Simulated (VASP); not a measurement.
# Co (P-3m1) in VASP: single point with LDA

Aim: the single point of Co with LDA.

All numbers are computed with VASP 6.6.1; they aren't measurements. Logs are shortened: lines on timing, memory, paths and dates and some standing lists are left out, and cuts for length are marked.

## 1. The cell of the first run

The structure is trigonal, space group P-3m1 (No. 164). The conventional cell has a = 2.368 Å, b = 2.368 Å, c = 3.820 Å, α = 90.00°, β = 90.00°, γ = 120.00°. Within 2.9 Å of Co (site symmetry 3m) lie 12 Co at 2.21 to 2.49 Å.

## 2. Single point, LDA, collinear spin, ferromagnetic start (atoms displaced along a vibrational mode, the cell strained)

File INCAR:

```
PREC = Accurate ; ENCUT = 520
EDIFF = 1E-7 ; ISMEAR = 0
SIGMA = 0.15 ; LREAL = False
LASPH = True ; NELM = 150
ALGO = Normal ; ISIF = 2
LWAVE = False ; LCHARG = False
ISPIN = 2 ; MAGMOM = 1.72 1.72
LORBIT = 11 ; LMAXMIX = 4
GGA = CA ; NBANDS = 20
```

File KPOINTS:

```
regular mesh
0
Gamma
  21 21 12
```

File POSCAR:

```
Co
1.0
    2.3680406896      0.0000000000      0.0000000000
   -1.1840203448      2.0507833944      0.0000000000
    0.0000000000      0.0000000000      3.8198077364
Co
2
Direct
    0.6666666667      0.3333333333      0.2270276396
    0.3333333333      0.6666666667      0.7729723604
```

Potentials or basis: VASP PAW LDA potentials, release 64 (Co).

The run is started by

```bash
$ cat potpaw_LDA.64/Co/POTCAR > POTCAR
$ mpirun -np 1 vasp_std > vasp.out
```

OUTCAR:

```text
PREC = Accurate
   ENCUT = 520
   EDIFF = 1E-7
   ISMEAR = 0
   LREAL = False
   LASPH = True
   NELM = 150
   ISIF = 2
   ISPIN = 2
   LORBIT = 11
   GGA = CA

 ion  position               nearest neighbor table
   1  0.667  0.333  0.227-   2 2.21   2 2.21   2 2.21   2 2.49   2 2.49   2 2.49
   2  0.333  0.667  0.773-   1 2.21   1 2.21   1 2.21   1 2.49   1 2.49   1 2.49

  LATTYP: Found a hexagonal cell.
 ALAT       =     2.3680406896
 C/A-ratio  =     1.6130667658

  Lattice vectors:

 A1 = (   2.3680406896,   0.0000000000,   0.0000000000)
 A2 = (  -1.1840203448,   2.0507833944,   0.0000000000)
 A3 = (   0.0000000000,   0.0000000000,   3.8198077364)

Analysis of symmetry for initial positions (statically):
=====================================================================
 Subroutine PRICEL returns:
 Original cell was already a primitive cell.

 Routine SETGRP: Setting up the symmetry group for a
 hexagonal supercell.

 Subroutine GETGRP returns: Found 12 space group operations
 (whereof 12 operations were pure point group operations)
 out of a pool of 24 trial point group operations.

The static configuration has the point symmetry D_3d.

Analysis of symmetry for dynamics (positions and initial velocities):
=====================================================================
 Subroutine PRICEL returns:
 Original cell was already a primitive cell.

 Routine SETGRP: Setting up the symmetry group for a
 hexagonal supercell.

 Subroutine GETGRP returns: Found 12 space group operations
 (whereof 12 operations were pure point group operations)
 out of a pool of 24 trial point group operations.

The dynamic configuration has the point symmetry D_3d.

Analysis of structural, dynamic, and magnetic symmetry:
=====================================================================
 Subroutine PRICEL returns:
 Original cell was already a primitive cell.

 Routine SETGRP: Setting up the symmetry group for a
 hexagonal supercell.

 Subroutine GETGRP returns: Found 12 space group operations
 (whereof 12 operations were pure point group operations)
 out of a pool of 24 trial point group operations.

The overall configuration has the point symmetry D_3d.

 Subroutine INISYM returns: Found 12 space group operations
 (whereof 12 operations are pure point group operations),
 and found     1 'primitive' translations

----------------------------------------------------------------------------------------

                                     Primitive cell

  volume of cell :      18.5503

[... 112 lines left out ...]
   LORBIT       =     11    0 simple, 1 ext, 2 COOP (PROOUT), +10 PAW based schemes
   GGA     = CA    functional components
   LHFCALC =     F    Hartree Fock is set to
   AEXX    =    0.0000 exact exchange contribution
   IVDW    =     0    specifies the selected vdW correction
   LEPSILON=     F    determine dielectric tensor
   LRPA    =     F    only Hartree local field effects (RPA)
 spin polarized calculation
 Gauss-broadening in eV      SIGMA  =   0.15
  energy-cutoff  :      520.00
  volume of cell :       18.55
 maximum number of plane-waves:       527
 NGX is ok and might be reduce to    18

 number of electron      18.0000009 magnetization       2.7462545

 Free energy of the ion-electron system (eV)
  ---------------------------------------------------
  ext. energy  EPLUGINS =         0.00000000
  ---------------------------------------------------
  free energy    TOTEN  =       -15.94093017 eV

  energy without entropy =      -15.91122649  energy(sigma->0) =      -15.92607833

 E-fermi :  12.4004     XC(G=0): -14.6594

 val. band max:       12.4003413266   @ k =   0.0000   0.2857   0.0833
 cond. band min:      12.4007123195   @ k =   0.2381   0.0000   0.2500
 fundamental gap:      0.0003709928
 Fermi energy:        12.4004128773

 spin component 1

 k-point     1 :       0.0000    0.0000    0.0000
  band No.  band energies     occupation
      1       2.5122      1.00000
      2       6.3739      1.00000
      3       9.5486      1.00000
      4       9.5486      1.00000
      5       9.6491      1.00000
      6       9.8418      1.00000
[... 541 lines left out ...]
     19      39.9815      0.00000
     20      41.7598      0.00000

 [... further k-points ...]

 spin component 2

 k-point     1 :       0.0000    0.0000    0.0000
  band No.  band energies     occupation
      1       2.7080      1.00000
      2       7.1769      1.00000
      3      10.8116      1.00000
      4      10.8116      1.00000
      5      10.8402      1.00000
      6      11.1072      1.00000
[... 541 lines left out ...]
     19      40.3234      0.00000
     20      42.2355      0.00000

 [... further k-points ...]

------------------------ aborting loop because EDIFF is reached ----------------------------------------

  FORCE on cell =-STRESS in cart. coord.  units (eV):
  Direction    XX          YY          ZZ          XY          YZ          ZX
  --------------------------------------------------------------------------------------
  -------------------------------------------------------------------------------------
  Total        3.2279996      3.2279996      3.9723361      0.0000000      0.0000000      0.0000000
  in kB      278.8005299    278.8005299    343.0884607      0.0000000      0.0000000      0.0000000
  external PRESSURE =     300.2298402 kB  Pullay stress =       0.0000000 kB

 VOLUME and BASIS-vectors are now :
 -----------------------------------------------------------------------------
  energy-cutoff  :      520.00
  volume of cell :       18.55
      direct lattice vectors                 reciprocal lattice vectors
     2.368040690  0.000000000  0.000000000     0.422290041  0.243809269  0.000000000
    -1.184020345  2.050783394  0.000000000     0.000000000  0.487618538  0.000000000
     0.000000000  0.000000000  3.819807736     0.000000000  0.000000000  0.261793281

 POSITION                                       TOTAL-FORCE (eV/Angst)
 -----------------------------------------------------------------------------------
      1.18402      0.68359      0.86720         0.000000      0.000000      2.745688
     -0.00000      1.36719      2.95261        -0.000000     -0.000000     -2.745688
 -----------------------------------------------------------------------------------
    total drift:                               -0.000000      0.000000     -0.000000

  FREE ENERGIE OF THE ION-ELECTRON SYSTEM (eV)
  ---------------------------------------------------
  free  energy   TOTEN  =       -15.9409301662 eV

  energy  without entropy=      -15.9112264870  energy(sigma->0) =      -15.92607833

 total charge

# of ion       s       p       d       tot
------------------------------------------
    1        0.570   0.680   7.430   8.680
    2        0.570   0.680   7.430   8.680
--------------------------------------------------
tot          1.140   1.361  14.859  17.361

 magnetization (x)

# of ion       s       p       d       tot
------------------------------------------
    1       -0.012  -0.035   1.400   1.353
    2       -0.012  -0.035   1.400   1.353
--------------------------------------------------
tot         -0.025  -0.070   2.801   2.706
```

It took 2.4 min on 1 thread of Intel Xeon 6975P-C (Granite Rapids), shared host; peak memory 0.34 GiB.

Results:

| Item | Value |
| --- | --- |
| Free energy | -15.9409 eV |
| Pressure | 30.0 GPa |
| Largest force | 2.746 eV/Å |
| Net moment | 2.75 μB per cell |
| Site moments | Co +1.35 μB |
| Valence electrons inside the program's atomic spheres | Co 8.68 |

Forces on the atoms (eV/Å):
```
Co   0.000  0.000  2.746
Co   0.000  0.000 -2.746
```

Caveat: the cell differs from its parent crystal (atoms displaced along a vibrational mode, the cell strained); the stress differs along the axes, from 28 to 34 GPa; forces of over 1 eV/Å act on the atoms, so gaps and moduli don't describe the material at rest.
